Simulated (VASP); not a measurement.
Wanted: the native input for a VASP 6.6.1 run.

```yaml
Task: single point
Functional: LDA
Potentials_or_basis: VASP PAW LDA potentials, release 64 (Ti_sv, N)
Cutoff: 600 eV
k_mesh: 12 × 12 × 12
Occupations: methfessel-paxton, width 0.05 eV
Spin: no spin polarisation
Dipole_correction: no
Further_INCAR_settings: ALGO = Normal; EDIFF = 1e-06; NBANDS = 16
```

The structure of TiN lies in POSCAR:

```
TiN
1.0
    0.0000000000      2.1190000000      2.1190000000
    2.1190000000      0.0000000000      2.1190000000
    2.1190000000      2.1190000000      0.0000000000
Ti N
1 1
Direct
    0.0000000000      0.0000000000      0.0000000000
    0.5000000000      0.5000000000      0.5000000000
```

One way to write it, as run:

INCAR

```
PREC = Accurate ; ENCUT = 600
EDIFF = 1E-6 ; ISMEAR = 1
SIGMA = 0.05 ; LREAL = F
LASPH = T ; NELM = 120
ALGO = Normal ; ISIF = 2
LWAVE = F ; LCHARG = F
GGA = CA ; NBANDS = 16
GGA_COMPAT = F
```

KPOINTS

```
Automatic mesh
0
Gamma
  12 12 12
```

Potentials or basis: VASP PAW LDA potentials, release 64 (Ti_sv, N).

Command:

```bash
$ cat potpaw_LDA.64/Ti_sv/POTCAR potpaw_LDA.64/N/POTCAR > POTCAR
$ mpirun -np 1 vasp_std > vasp.out
```

It gave:

The pressure is -12.8 GPa and the band gap on the k mesh is zero (an odd number of electrons rules out a gap without spin polarisation).

Caveat: the cell stands under tension; an odd number of electrons without spin polarisation forces a metal; a magnetic or distorted state may lie lower.

Run time: 20 s on 1 thread of Intel Xeon 8481C (shared host), peak memory 0.14 GiB.
